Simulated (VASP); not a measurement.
The system is CdSiN2.

```
Cd Si N
1.0
     3.16408    0.00000    0.00000
    -1.58204    2.74018    0.00000
     0.00000    0.00000    5.83076
Cd Si N
1 1 2
Direct
  0.33333 0.66667 0.00690
  0.66667 0.33333 0.52546
  0.33333 0.66667 0.41207
  0.66667 0.33333 0.80557
```

This cell differs from its parent crystal: strain +1.5%.

Base run:

```yaml
Program: VASP 6.6.1
Functional: r2SCAN
Potentials_or_basis: VASP PAW PBE potentials, release 64 (Cd, Si, N)
Cutoff: 660 eV
k_mesh: 12 × 12 × 4
Occupations: fermi-dirac, width 0.02 eV
Spin: no spin polarisation
```

Its results: band gap on the k mesh zero (filled and empty bands touch); pressure -5.2 GPa; largest force 0.157 eV/Å.

Task: The run is repeated on the same cell with these changes: functional from r2SCAN to PBE; cutoff from 660 eV to 600 eV. What comes out?

Result: Band gap on the k mesh zero (filled and empty bands touch); pressure -1.0 GPa; largest force 0.312 eV/Å.

Caveats: semilocal functionals underestimate gaps, and a narrow one can read as zero; the cell stands under tension (at least some runs); the PAW data sets were made with another functional, which shifts forces and pressure a little (at least some runs).

Wall time of the runs with 4 atoms in the input: PBE single point, 2.8 min; r2SCAN single point, 11 min. They ran on one MPI rank of Intel Xeon 8259CL. Launch command: `mpirun -np 1 vasp_std > vasp.out`. The times give a sense of scale, and aren't a controlled comparison. The hosts were shared with other jobs.
